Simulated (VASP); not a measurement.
# CuI in VASP: a series of runs, part 3 of 4

VASP 6.6.1. The steps go on from the part before.

## 5. Single point, r2SCAN (uniaxial x strain +4.0%)

POSCAR

```
CuI
1.0
    0.0000000000      3.0120289450      3.0120289450
    3.1325101028      0.0000000000      3.0120289450
    3.1325101028      3.0120289450      0.0000000000
Cu I
1 1
Direct
    0.0000000000      0.0000000000      0.0000000000
    0.2500000000      0.2500000000      0.2500000000
```

INCAR.step1

```
SYSTEM = CuI
PREC = Accurate ; ENCUT = 520
ISMEAR = 0 ; SIGMA = 0.01
LREAL = .FALSE. ; LASPH = .TRUE.
NELM = 80 ; NBANDS = 16
GGA = PE ; ALGO = Normal
EDIFF = 1E-4 ; LWAVE = .TRUE.
LCHARG = .FALSE.
```

INCAR.step2

```
SYSTEM = CuI
PREC = Accurate ; ENCUT = 520
EDIFF = 1E-6 ; ISMEAR = 0
SIGMA = 0.01 ; LREAL = .FALSE.
LASPH = .TRUE. ; NELM = 80
ALGO = Normal ; ISIF = 2
LWAVE = .FALSE. ; LCHARG = .FALSE.
METAGGA = R2SCAN ; LMIXTAU = .TRUE.
NBANDS = 16 ; ISTART = 1
```

KPOINTS

```
regular mesh
0
G
  8 8 8
  0 0 0
```

Potentials or basis: VASP PAW PBE potentials, release 64 (Cu, I).

Run with:

```bash
cat potpaw_PBE.64/Cu/POTCAR potpaw_PBE.64/I/POTCAR > POTCAR
cp INCAR.step1 INCAR
mpirun -np 1 vasp_std > vasp.out
cp INCAR.step2 INCAR
mpirun -np 1 vasp_std > vasp.out
```

OUTCAR:

```text
SYSTEM = CuI
   PREC = Accurate
   ENCUT = 520
   EDIFF = 1E-6
   ISMEAR = 0
   LREAL = .FALSE.
   LASPH = .TRUE.
   NELM = 80
   ISIF = 2
   METAGGA = R2SCAN
   ISTART = 1

 ion  position               nearest neighbor table
   1  0.000  0.000  0.000-   2 2.64   2 2.64   2 2.64   2 2.64
   2  0.250  0.250  0.250-   1 2.64   1 2.64   1 2.64   1 2.64

  LATTYP: Found a body centered tetragonal cell.
 ALAT       =     4.2596521843
 C/A-ratio  =     1.4707821049

  Lattice vectors:

 A1 = (   3.1325101028,   0.0000000000,   3.0120289450)
 A2 = (   3.1325101028,   0.0000000000,  -3.0120289450)
 A3 = (  -3.1325101028,   3.0120289450,   0.0000000000)

Analysis of symmetry for initial positions (statically):
=====================================================================
 Subroutine PRICEL returns:
 Original cell was already a primitive cell.

 Routine SETGRP: Setting up the symmetry group for a
 body centered tetragonal supercell.

 Subroutine GETGRP returns: Found  8 space group operations
 (whereof  8 operations were pure point group operations)
 out of a pool of 16 trial point group operations.

The static configuration has the point symmetry D_2d.

Analysis of symmetry for dynamics (positions and initial velocities):
=====================================================================
 Subroutine PRICEL returns:
 Original cell was already a primitive cell.

 Routine SETGRP: Setting up the symmetry group for a
 body centered tetragonal supercell.

 Subroutine GETGRP returns: Found  8 space group operations
 (whereof  8 operations were pure point group operations)
 out of a pool of 16 trial point group operations.

The dynamic configuration has the point symmetry D_2d.

 Subroutine INISYM returns: Found  8 space group operations
 (whereof  8 operations are pure point group operations),
 and found     1 'primitive' translations

----------------------------------------------------------------------------------------

                                     Primitive cell

  volume of cell :      56.8383

  direct lattice vectors                    reciprocal lattice vectors
     0.000000000  3.012028945  3.012028945    -0.159616405  0.166001061  0.166001061
     3.132510103  0.000000000  3.012028945     0.159616405 -0.166001061  0.166001061
     3.132510103  3.012028945  0.000000000     0.159616405  0.166001061 -0.166001061

  length of vectors
     4.259652184  4.345680374  4.345680374     0.283883957  0.283883957  0.283883957

  position of ions in fractional coordinates (direct lattice)
     0.000000000  0.000000000  0.000000000
     0.250000000  0.250000000  0.250000000

  ion indices of the primitive-cell ions
   primitive index   ion index
                 1           1
                 2           2

----------------------------------------------------------------------------------------

 KPOINTS: regular mesh

Automatic generation of k-mesh.
 Grid dimensions read from file:
 generate k-points for:    8    8    8

 Generating k-lattice:

  Cartesian coordinates                     Fractional coordinates (reciprocal lattice)
    -0.019952051  0.020750133  0.020750133     0.125000000  0.000000000  0.000000000
     0.019952051 -0.020750133  0.020750133     0.000000000  0.125000000  0.000000000
     0.019952051  0.020750133 -0.020750133     0.000000000  0.000000000  0.125000000

  Length of vectors
     0.035485495  0.035485495  0.035485495

  Shift w.r.t. Gamma in fractional coordinates (k-lattice)
     0.000000000  0.000000000  0.000000000

 Subroutine IBZKPT returns following result:
 ===========================================

 Found     59 irreducible k-points:

 Following reciprocal coordinates:
            Coordinates               Weight
  0.000000  0.000000  0.000000      1.000000
  0.125000  0.000000  0.000000      8.000000
  0.250000  0.000000  0.000000      8.000000
  0.375000  0.000000  0.000000      8.000000
  0.500000  0.000000  0.000000      4.000000
  0.125000  0.125000  0.000000      4.000000
[... 16 lines left out ...]
  0.250000  0.125000  0.125000      4.000000
  0.375000  0.125000  0.125000      8.000000
 [... further k-points ...]
   k-points           NKPTS =     59   k-points in BZ     NKDIM =     59   number of bands    NBANDS=     16
   number of dos      NEDOS =    301   number of ions     NIONS =      2
   total plane-waves  NPLWV =  32768
   dimension x,y,z NGX =    32 NGY =   32 NGZ =   32
   dimension x,y,z NGXF=    64 NGYF=   64 NGZF=   64
   ions per type =               1   1
   NGX,Y,Z   is equivalent  to a cutoff of  12.49, 12.24, 12.24 a.u.
   NGXF,Y,Z  is equivalent  to a cutoff of  24.98, 24.48, 24.48 a.u.
 SYSTEM =  CuI
   PREC   = accura    normal or accurate (medium, high low for compatibility)
   ISTART =      1    job   : 0-new  1-cont  2-samecut
   ICHARG =      0    charge: 1-file 2-atom 10-const
   ISPIN  =      1    spin polarized calculation?
   LNONCOLLINEAR =      F non collinear calculations
   LSORBIT =      F    spin-orbit coupling
   LASPH  =      T    aspherical Exc in radial PAW
   ENCUT  =  520.0 eV  38.22 Ry    6.18 a.u.   7.92  8.08  8.08*2*pi/ulx,y,z
   NELM   =     80;   NELMIN=  2; NELMDL=  0     # of ELM steps
   EDIFF  = 0.1E-05   stopping-criterion for ELM
   LREAL  =      F    real-space projection
   EDIFFG = 0.1E-04   stopping-criterion for IOM
   NSW    =      0    number of steps for IOM
   IBRION =     -1    ionic relax: 0-MD 1-quasi-New 2-CG
   NFREE  =      0    steps in history (QN), initial steepest desc. (CG)
   ISIF   =      2    stress and relaxation
   ISYM   =      2    0-nonsym 1-usesym 2-fastsym
   POTIM  = 0.5000    time-step for ionic-motion
   TEBEG  =    0.0;   TEEND  =   0.0 temperature during run
   PSTRESS=    0.0 pullay stress
   NELECT =      18.0000    total number of electrons
   NUPDOWN=      -1.0000    fix difference up-down
   EMIN   =  10.00;   EMAX   =-10.00  energy-range for DOS
   EFERMI =   0.00;   METHOD = LEGACY
   ISMEAR =     0;   SIGMA  =   0.01  broadening in eV -4-tet -1-fermi 0-gaus
   EFERMI_NEDOS =   21; number of points for ismear=-14 and -15
   IALGO  =     38    algorithm
   IMIX   =      4    mixing-type and parameters
     AMIX     =   0.40;   BMIX     =  1.00
     AMIX_MAG =   1.60;   BMIX_MAG =  1.00
  volume/ion in A,a.u.               =      28.42       191.78
  Fermi-wavevector in a.u.,A,eV,Ry     =   1.115883  2.108714 16.941911  1.245195
  Thomas-Fermi vector in A             =   2.252492
   LORBIT       =      0    0 simple, 1 ext, 2 COOP (PROOUT), +10 PAW based schemes
   METAGGA = R2SCAN    functional components
   LHFCALC =     F    Hartree Fock is set to
   AEXX    =    0.0000 exact exchange contribution
   IVDW    =     0    specifies the selected vdW correction
   LEPSILON=     F    determine dielectric tensor
   LRPA    =     F    only Hartree local field effects (RPA)
 non-spin polarized calculation
 Gauss-broadening in eV      SIGMA  =   0.01
  energy-cutoff  :      520.00
  volume of cell :       56.84
 maximum number of plane-waves:      1548
   NGX = 15   NGY = 17   NGZ = 17

 number of electron      18.0000016 magnetization

 Free energy of the ion-electron system (eV)
  ---------------------------------------------------
  ext. energy  EPLUGINS =         0.00000000
  ---------------------------------------------------
  free energy    TOTEN  =       -35.78073089 eV

  energy without entropy =      -35.78073089  energy(sigma->0) =      -35.78073089

 E-fermi :   4.1726     XC(G=0):  -9.3527

 val. band max:        4.0639441832   @ k =   0.0000   0.0000   0.0000
 cond. band min:       5.5986923325   @ k =   0.0000   0.0000   0.0000
 fundamental gap:      1.5347481493
 Fermi energy:         4.1725678865

 k-point     1 :       0.0000    0.0000    0.0000
  band No.  band energies     occupation
      1     -10.3702      2.00000
      2       0.3044      2.00000
      3       0.3581      2.00000
      4       0.3581      2.00000
      5       2.2790      2.00000
      6       2.3098      2.00000
[... 8 lines left out ...]
     15      13.6845      0.00000
     16      14.2923      0.00000
[... 419 lines left out ...]
 k-point    24 :       0.3750    0.1250    0.1250
  band No.  band energies     occupation
      1      -9.9886      2.00000
      2      -0.9349      2.00000
      3       0.1014      2.00000
      4       0.4288      2.00000
      5       2.2633      2.00000
      6       2.3197      2.00000
[... 8 lines left out ...]
     15      13.9771      0.00000
     16      14.7905      0.00000

 [... further k-points ...]

------------------------ aborting loop because EDIFF is reached ----------------------------------------

  FORCE on cell =-STRESS in cart. coord.  units (eV):
  Direction    XX          YY          ZZ          XY          YZ          ZX
  --------------------------------------------------------------------------------------
  -------------------------------------------------------------------------------------
  Total       -0.7681867     -0.4893649     -0.4893649      0.0000000      0.0000000      0.0000000
  in kB      -21.6539228    -13.7943949    -13.7943949      0.0000000      0.0000000      0.0000000
  external PRESSURE =     -16.4142375 kB  Pullay stress =       0.0000000 kB

 VOLUME and BASIS-vectors are now :
 -----------------------------------------------------------------------------
  energy-cutoff  :      520.00
  volume of cell :       56.84
      direct lattice vectors                 reciprocal lattice vectors
     0.000000000  3.012028945  3.012028945    -0.159616405  0.166001061  0.166001061
     3.132510103  0.000000000  3.012028945     0.159616405 -0.166001061  0.166001061
     3.132510103  3.012028945  0.000000000     0.159616405  0.166001061 -0.166001061

 POSITION                                       TOTAL-FORCE (eV/Angst)
 -----------------------------------------------------------------------------------
      0.00000      0.00000      0.00000        -0.000000     -0.000000      0.000000
      1.56626      1.50601      1.50601         0.000000      0.000000     -0.000000
 -----------------------------------------------------------------------------------
    total drift:                                0.000027      0.000003      0.000004

  FREE ENERGIE OF THE ION-ELECTRON SYSTEM (eV)
  ---------------------------------------------------
  free  energy   TOTEN  =       -35.7807308882 eV

  energy  without entropy=      -35.7807308882  energy(sigma->0) =      -35.78073089
```

It took 3.1 min on 1 thread of Intel Xeon 8259CL, shared host; peak memory 0.22 GiB.

What came out:

```yaml
Free_energy: -35.7807 eV
Pressure: -1.6 GPa
Band_gap_on_the_k_mesh: 1.53 eV
```

Caveat: the cell differs from its parent crystal (uniaxial x strain +4.0%); the PAW data sets were made with another functional, which shifts forces and pressure a little; spin-orbit coupling is left out, which moves the levels of the heavy elements.

(Continued in part 4 of 4.)
